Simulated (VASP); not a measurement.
Wanted: the native input for a VASP 6.6.1 run.

* Task: single point
* Functional: PBE
* Potentials or basis: VASP PAW PBE potentials, release 64 (Bi_d, Te, O)
* Cutoff: 520 eV
* k mesh: 2 × 2 × 2
* Occupations: gaussian, width 0.1 eV
* Spin: no spin polarisation
* Dipole correction: no
* Further INCAR settings: ALGO = Normal; EDIFF = 1e-06; NBANDS = 59

The structure of Bi2Te2O lies in POSCAR:

```
Bi2Te2O
1.0
   -4.3915494135      4.6556509189      0.0139002664
    4.4069411250      4.6680407491      0.0138237061
    2.1975493346     -2.3538664666     -8.5420476140
Bi Te O
4 4 2
Direct
    0.1006231448      0.9884942490      0.2248555099
    0.6003386787      0.4884201977      0.2247192809
    0.3773390895      0.4895723036      0.7761697069
    0.8777188548      0.9895725971      0.7761165965
    0.3814279302      0.0676849180      0.6328852616
    0.8812811846      0.5677556970      0.6328751346
    0.7473556703      0.0670286504      0.3667530281
    0.2474172768      0.5670131355      0.3668231975
   -0.1061530684     -0.1129583903     -0.0005858038
    0.3926512387      0.3874166420     -0.0006119123
```

One way to write it, as run:

INCAR

```
SYSTEM = Bi2Te2O
  PREC = Accurate
  ENCUT = 520
  EDIFF = 1E-6
  ISMEAR = 0
  SIGMA = 0.1
  LREAL = .FALSE.
  LASPH = .TRUE.
  NELM = 100
  ALGO = Normal
  ISIF = 2
  LWAVE = .FALSE.
  LCHARG = .TRUE.
  GGA = PE
  LELF = .TRUE.
  LVHAR = .TRUE.
  NBANDS = 59
```

KPOINTS

```
regular mesh
0
G
  2 2 2
  0 0 0
```

Potentials or basis: VASP PAW PBE potentials, release 64 (Bi_d, Te, O).

Launch:

```sh
$ cat potpaw_PBE.64/Bi_d/POTCAR potpaw_PBE.64/Te/POTCAR potpaw_PBE.64/O/POTCAR > POTCAR
$ mpirun -np 1 vasp_std > vasp.out
```

Results of the run:

The pressure is 0.0 GPa, the largest force is 0.049 eV/Å and the band gap on the k mesh is 0.92 eV.

Caveat: the k points lie up to 0.52 Å⁻¹ apart; spin-orbit coupling is left out, which moves the levels of the heavy elements.

It took 3.1 min on 1 thread of Intel(R) Xeon(R) Platinum 8488C (Sapphire Rapids), on a shared host, peak memory 0.47 GiB.
